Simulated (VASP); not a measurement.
A run of VASP 6.6.1 is set up as follows.

Contents of INCAR:

```
SYSTEM = OsBr2
ALGO = Normal
DIPOL = 0.5 0.5 0.500
EDIFF = 1E-6
EDIFFG = -0.005
ENCUT = 600
GGA = PE
IBRION = 2
IDIPOL = 3
ISIF = 3
ISMEAR = -1
LASPH = .True.
LCHARG = .False.
LDIPOL = .True.
LREAL = .False.
LWAVE = .False.
NELM = 100
NSW = 80
PREC = Accurate
SIGMA = 0.02
```

File KPOINTS:

```
k-points
0
Gamma
  12 12 1
  0 0 0
```

File POSCAR:

```
OsBr2
1.0
    3.4945472400      0.0000000000      0.0000000000
   -1.7472736200      3.0263666846      0.0000000000
    0.0000000000      0.0000000000     18.0000000000
Os Br
1 2
Direct
    0.3333333333      0.6666666667      0.5000000000
    0.6666666667      0.3333333333      0.5947777467
    0.6666666667      0.3333333333      0.4052222533
```

Potentials or basis: VASP PAW PBE potentials, release 64 (Os, Br).

Command:

```console
$ cat potpaw_PBE.64/Os/POTCAR potpaw_PBE.64/Br/POTCAR > POTCAR
$ mpirun -np 1 vasp_std > vasp.out
```

(1) Predict the space group after relaxing (to 0.1 Å).

(2) Predict the band gap on the k mesh.

## Answers

(1) P-6m2 (No. 187).

(2) zero (bands 11 and 12 overlap by 0.71 eV).

Caveat: spin-orbit coupling is left out, which moves the levels of the heavy elements.

Time and hardware: the PBE cell relaxation behind this (3 atoms in its input) needed 4.9 min on one MPI rank of Intel Xeon Platinum 8559C (Emerald Rapids). The host was shared with other jobs, which can slow a run.
